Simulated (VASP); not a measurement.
# GaNi (P1) in VASP: notebook

Runs on GaNi. Level: LDA. Tasks: single point.

Program: VASP 6.6.1. These are calculated values, not measurements. Logs are shortened: lines on timing, memory, paths and dates and some standing lists are left out, and cuts for length are marked.

## (1) The cell of the first run

The typed cell holds 2 atoms: a = 2.886 Å, b = 2.886 Å, c = 2.886 Å, α = 90.00°, β = 90.00°, γ = 90.00°.

## (2) Single point, LDA, collinear spin, ferromagnetic start

Contents of INCAR:

```
ALGO = Normal
EDIFF = 1E-6
ENCUT = 520
ISIF = 2
ISMEAR = -1
ISPIN = 2
LASPH = T
LCHARG = F
LMAXMIX = 4
LORBIT = 11
LREAL = F
LWAVE = F
MAGMOM = 0 1
NBANDS = 22
NELM = 150
PREC = Accurate
SIGMA = 0.1
```

Contents of KPOINTS:

```
k-points
0
Gamma
  7 7 7
```

Contents of POSCAR:

```
GaNi
1.0
    2.8860000000      0.0000000000      0.0000000000
    0.0000000000      2.8860000000      0.0000000000
    0.0000000000      0.0000000000      2.8860000000
Ga Ni
1 1
Direct
    0.0022700000      0.0271500069      0.9998300000
    0.5244300000      0.5079000000      0.5006100000
```

Potentials or basis: VASP PAW LDA potentials, release 64 (Ga_d, Ni).

On the command line:

```
> cat potpaw_LDA.64/Ga_d/POTCAR potpaw_LDA.64/Ni/POTCAR > POTCAR
> mpirun -np 1 vasp_std > vasp.out
```

OUTCAR:

```text
EDIFF = 1E-6
   ENCUT = 520
   ISIF = 2
   ISMEAR = -1
   ISPIN = 2
   LASPH = T
   LORBIT = 11
   LREAL = F
   NELM = 150
   PREC = Accurate

 ion  position               nearest neighbor table
   1  0.002  0.027  1.000-   2 2.43   2 2.43   2 2.49   2 2.50   2 2.50   2 2.51   2 2.57   2 2.57

   2  0.524  0.508  0.501-   1 2.43   1 2.43   1 2.49   1 2.50   1 2.50   1 2.51   1 2.57   1 2.57

  LATTYP: Found a simple cubic cell.
 ALAT       =     2.8860000000

  Lattice vectors:

 A1 = (   2.8860000000,   0.0000000000,   0.0000000000)
 A2 = (   0.0000000000,   2.8860000000,   0.0000000000)
 A3 = (   0.0000000000,   0.0000000000,   2.8860000000)

Analysis of symmetry for initial positions (statically):
=====================================================================
 Subroutine PRICEL returns:
 Original cell was already a primitive cell.

 Routine SETGRP: Setting up the symmetry group for a
 simple cubic supercell.

 Subroutine GETGRP returns: Found  1 space group operations
 (whereof  1 operations were pure point group operations)
 out of a pool of 48 trial point group operations.

The static configuration has the point symmetry C_1 .

Analysis of symmetry for dynamics (positions and initial velocities):
=====================================================================
 Subroutine PRICEL returns:
 Original cell was already a primitive cell.

 Routine SETGRP: Setting up the symmetry group for a
 simple cubic supercell.

 Subroutine GETGRP returns: Found  1 space group operations
 (whereof  1 operations were pure point group operations)
 out of a pool of 48 trial point group operations.

The dynamic configuration has the point symmetry C_1 .

Analysis of structural, dynamic, and magnetic symmetry:
=====================================================================
 Subroutine PRICEL returns:
 Original cell was already a primitive cell.

 Routine SETGRP: Setting up the symmetry group for a
 simple cubic supercell.

 Subroutine GETGRP returns: Found  1 space group operations
 (whereof  1 operations were pure point group operations)
 out of a pool of 48 trial point group operations.

The overall configuration has the point symmetry C_1 .

 Subroutine INISYM returns: Found  1 space group operations
 (whereof  1 operations are pure point group operations),
 and found     1 'primitive' translations
[... 113 lines left out ...]
   IMIX   =      4    mixing-type and parameters
     AMIX     =   0.40;   BMIX     =  1.00
     AMIX_MAG =   1.60;   BMIX_MAG =  1.00
  volume/ion in A,a.u.               =      12.02        81.11
  Fermi-wavevector in a.u.,A,eV,Ry     =   1.613198  3.048503 35.407925  2.602409
  Thomas-Fermi vector in A             =   2.708306
   LORBIT       =     11    0 simple, 1 ext, 2 COOP (PROOUT), +10 PAW based schemes
   GGA     = CA    functional components
   LHFCALC =     F    Hartree Fock is set to
   AEXX    =    0.0000 exact exchange contribution
   IVDW    =     0    specifies the selected vdW correction
   LEPSILON=     F    determine dielectric tensor
   LRPA    =     F    only Hartree local field effects (RPA)
 spin polarized calculation
  energy-cutoff  :      520.00
  volume of cell :       24.04
 maximum number of plane-waves:       663
 NGX is ok and might be reduce to    24
   NGX = 11   NGY = 11   NGZ = 11

 number of electron      23.0000009 magnetization      -0.0005994

 number of electron      23.0000009 magnetization       0.0001068

 Free energy of the ion-electron system (eV)
  ---------------------------------------------------
  ext. energy  EPLUGINS =         0.00000000
  ---------------------------------------------------
  free energy    TOTEN  =       -11.04598447 eV

  energy without entropy =      -11.02421028  energy(sigma->0) =      -11.03509738

 E-fermi :   9.3460     XC(G=0): -13.4372

 val. band max:        9.2444413662   @ k =   0.2857   0.0000   0.0000
 cond. band min:       9.3993722278   @ k =  -0.2857   0.2857   0.4286
 fundamental gap:      0.1549308616
 Fermi energy:         9.3459765487

 spin component 1

 k-point     1 :       0.0000    0.0000    0.0000
  band No.  band energies     occupation
      1      -6.1523      1.00000
      2      -6.1522      1.00000
      3      -5.8209      1.00000
      4      -5.8183      1.00000
      5      -5.8168      1.00000
      6      -2.9780      1.00000
[... 589 lines left out ...]
     21      30.8711      0.00000
     22      31.1583      0.00000

 [... further k-points ...]

 spin component 2

 k-point     1 :       0.0000    0.0000    0.0000
  band No.  band energies     occupation
      1      -6.1523      1.00000
      2      -6.1522      1.00000
      3      -5.8209      1.00000
      4      -5.8183      1.00000
      5      -5.8168      1.00000
      6      -2.9780      1.00000
[... 589 lines left out ...]
     21      30.8711      0.00000
     22      31.1583      0.00000

 [... further k-points ...]

------------------------ aborting loop because EDIFF is reached ----------------------------------------

  FORCE on cell =-STRESS in cart. coord.  units (eV):
  Direction    XX          YY          ZZ          XY          YZ          ZX
  --------------------------------------------------------------------------------------
  -------------------------------------------------------------------------------------
  Total       -1.0814289     -1.0720865     -1.0443505     -0.0843691     -0.0030263      0.0034756
  in kB      -72.0807961    -71.4580928    -69.6093953     -5.6234808     -0.2017153      0.2316600
  external PRESSURE =     -71.0494281 kB  Pullay stress =       0.0000000 kB

 VOLUME and BASIS-vectors are now :
 -----------------------------------------------------------------------------
  energy-cutoff  :      520.00
  volume of cell :       24.04
      direct lattice vectors                 reciprocal lattice vectors
     2.886000000  0.000000000  0.000000000     0.346500347  0.000000000  0.000000000
     0.000000000  2.886000000  0.000000000     0.000000000  0.346500347  0.000000000
     0.000000000  0.000000000  2.886000000     0.000000000  0.000000000  0.346500347

 POSITION                                       TOTAL-FORCE (eV/Angst)
 -----------------------------------------------------------------------------------
      0.00655      0.07835      2.88551         0.286351     -0.250154      0.010345
      1.51350      1.46580      1.44476        -0.286351      0.250154     -0.010345
 -----------------------------------------------------------------------------------
    total drift:                               -0.000655     -0.000436     -0.000025

  FREE ENERGIE OF THE ION-ELECTRON SYSTEM (eV)
  ---------------------------------------------------
  free  energy   TOTEN  =       -11.0459844728 eV

  energy  without entropy=      -11.0242102810  energy(sigma->0) =      -11.03509738

 total charge

# of ion       s       p       d       tot
------------------------------------------
    1        0.853   0.872  10.040  11.765
    2        0.438   0.475   8.518   9.431
--------------------------------------------------
tot          1.292   1.347  18.558  21.196

 magnetization (x)

# of ion       s       p       d       tot
------------------------------------------
    1       -0.000   0.000  -0.000   0.000
    2        0.000  -0.000   0.000   0.000
--------------------------------------------------
tot          0.000   0.000   0.000   0.000
```

stdout:

```text
POSCAR found type information on POSCAR GaNi
 POSCAR found :  2 types and       2 ions
 scaLAPACK will be used
 LDA part: xc-table for (Slater(with rela. corr.)+CA(PZ))
 , standard interpolation
 POSCAR, INCAR and KPOINTS ok, starting setup
 FFT: planning ... GRIDC
 FFT: planning ... GRID_SOFT
 FFT: planning ... GRID
 WAVECAR not read
 entering main loop
```

It took 50 s on 1 thread of Intel Xeon 6975P-C (Granite Rapids), shared host; peak memory 0.24 GiB.

Results:

- Free energy: -11.0460 eV
- Pressure: -7.1 GPa
- Largest force: 0.380 eV/Å
- Net moment: 0.00 μB per cell
- Valence electrons inside the program's atomic spheres: Ga 11.77; Ni 9.43

Forces in eV/Å, atoms in the order of the input:
```
Ga   0.286 -0.250  0.010
Ni  -0.286  0.250 -0.010
```

Caveat: the cell stands under tension; the moments typed at the start vanished in this run.

## (3) Single point, LDA, collinear spin, ferromagnetic start

Contents of INCAR:

```
SYSTEM = GaNi
ALGO = Normal
EDIFF = 1E-7
ENCUT = 520
ISIF = 2
ISMEAR = -1
ISPIN = 2
LASPH = .TRUE.
LCHARG = .FALSE.
LMAXMIX = 4
LORBIT = 11
LREAL = .FALSE.
LWAVE = .FALSE.
MAGMOM = 0 1
NBANDS = 22
NELM = 150
PREC = Accurate
SIGMA = 0.1
```

Contents of KPOINTS:

```
k-points
0
G
  7 7 7
  0 0 0
```

POSCAR: that of step 2 with these lines changed.

```diff
@@ -8,3 +8,3 @@
 Direct
-    0.0022700000      0.0271500069      0.9998300000
+    0.0022700000      0.0132899931      0.9998300000
     0.5244300000      0.5079000000      0.5006100000
```

Potentials or basis: VASP PAW LDA potentials, release 64 (Ga_d, Ni).

On the command line:

```
> cat potpaw_LDA.64/Ga_d/POTCAR potpaw_LDA.64/Ni/POTCAR > POTCAR
> mpirun -np 1 vasp_std > vasp.out
```

Wall time 52 s (1 thread of Intel Xeon 6975P-C (Granite Rapids), shared host); peak memory 0.24 GiB.

The run converged. Its results:

| Quantity | Value |
| --- | --- |
| Free energy | -11.0524 eV |
| Pressure | -7.3 GPa |
| Largest force | 0.290 eV/Å |
| Net moment | 0.00 μB per cell |
| Valence electrons inside the program's atomic spheres | Ga 11.76; Ni 9.43 |

Forces in eV/Å, atoms in the order of the input:
```
Ga   0.282 -0.070  0.010
Ni  -0.282  0.070 -0.010
```

Stress tensor (GPa, compression positive):
```
-7.47 -0.16  0.02
-0.16 -7.24 -0.01
 0.02 -0.01 -7.23
```

Levels at points of the mesh, in eV from the Fermi level:
Spin up:
```csv
k point,band 7,band 8,band 9,band 10,band 11,band 12,band 13,band 14,band 15,band 16
"(0.00, 0.00, 0.00)",-3.05,-3.05,-1.57,-1.57,-1.57,4.77,4.77,4.80,10.57,10.59
```
Spin down:
| k point | band 9 | band 10 | band 11 | band 12 | band 13 | band 14 |
| --- | --- | --- | --- | --- | --- | --- |
| (0.00, 0.00, 0.00) | -1.57 | -1.57 | -1.57 | 4.77 | 4.77 | 4.80 |

Caveat: the cell stands under tension; the moments typed at the start vanished in this run.

## (4) Single point, LDA, collinear spin, ferromagnetic start

This run uses another cell than the first one, of 12.08 Å³/atom.

Contents of INCAR:

```
SYSTEM = GaNi
  PREC = Accurate
  ENCUT = 520
  EDIFF = 1E-7
  ISMEAR = -1
  SIGMA = 0.1
  LREAL = .False.
  LASPH = .True.
  NELM = 150
  ALGO = Normal
  ISIF = 2
  LWAVE = .False.
  LCHARG = .False.
  ISPIN = 2
  MAGMOM = 0 1
  LORBIT = 11
  LMAXMIX = 4
  NBANDS = 22
```

Contents of KPOINTS:

```
regular mesh
0
Gamma
  7 7 7
  0 0 0
```

Contents of POSCAR:

```
GaNi
1.0
    2.8908020055      0.0000000000      0.0000000000
    0.0000000000      2.8908020055      0.0000000000
    0.0000000000      0.0000000000      2.8908020055
Ga Ni
1 1
Direct
    0.0022700000      0.0202200000      0.9998300000
    0.5244300000      0.5079000000      0.5006100000
```

On the command line:

```
> cat potpaw_LDA.64/Ga_d/POTCAR potpaw_LDA.64/Ni/POTCAR > POTCAR
> mpirun -np 1 vasp_std > vasp.out
```

Wall time 52 s (1 thread of Intel Xeon 6975P-C (Granite Rapids), shared host); peak memory 0.25 GiB.

Results (log left out):

```yaml
Free_energy: -11.0444 eV
Pressure: -8.0 GPa
Largest_force: 0.317 eV/Å
Net_moment: 0.00 μB per cell
Valence_electrons_inside_the_program's_atomic_spheres: Ga 11.76; Ni 9.42
```

Forces in eV/Å, atoms in the order of the input:
```
Ga   0.276 -0.156  0.010
Ni  -0.276  0.156 -0.010
```

Stress tensor (GPa, compression positive):
```
-8.12 -0.35  0.02
-0.35 -7.96 -0.01
 0.02 -0.01 -7.89
```

Levels at points of the mesh, in eV from the Fermi level:
Spin up:
| k point | band 9 | band 10 | band 11 | band 12 | band 13 | band 14 |
| --- | --- | --- | --- | --- | --- | --- |
| (0.00, 0.00, 0.00) | -1.56 | -1.56 | -1.56 | 4.76 | 4.77 | 4.78 |
Spin down:
| k point | band 7 | band 8 | band 9 | band 10 | band 11 | band 12 | band 13 | band 14 | band 15 | band 16 |
| --- | --- | --- | --- | --- | --- | --- | --- | --- | --- | --- |
| (0.00, 0.00, 0.00) | -3.03 | -3.02 | -1.56 | -1.56 | -1.56 | 4.76 | 4.77 | 4.78 | 10.54 | 10.56 |

Caveat: the cell stands under tension; the moments typed at the start vanished in this run.

## (5) Summary

| cell | gap on the mesh (eV) | pressure (GPa) | moment (μB) | largest force (eV/Å) |
| --- | --- | --- | --- | --- |
| a = 2.886 Å, 2 atoms, atomic positions A | none | -7.1 | 0.00 | 0.38 |
| a = 2.886 Å, 2 atoms, atomic positions B | none | -7.3 | 0.00 | 0.29 |
| a = 2.891 Å, 2 atoms, atomic positions C | none | -8.0 | 0.00 | 0.32 |

Alike in all rows: task single point; level LDA; potentials or basis VASP PAW LDA potentials, release 64 (Ga_d, Ni); spin collinear, ferromagnetic start; k mesh 7 × 7 × 7; cutoff (eV) 520; smearing fermi-dirac 0.1 eV.

Caveats: the cell stands under tension; the moments typed at the start vanished in this run.

Total energies depend on the potentials used, so only differences within one code and one set of settings carry meaning.

The gap in the log of VASP goes by the Fermi energy; the results here count the filled bands.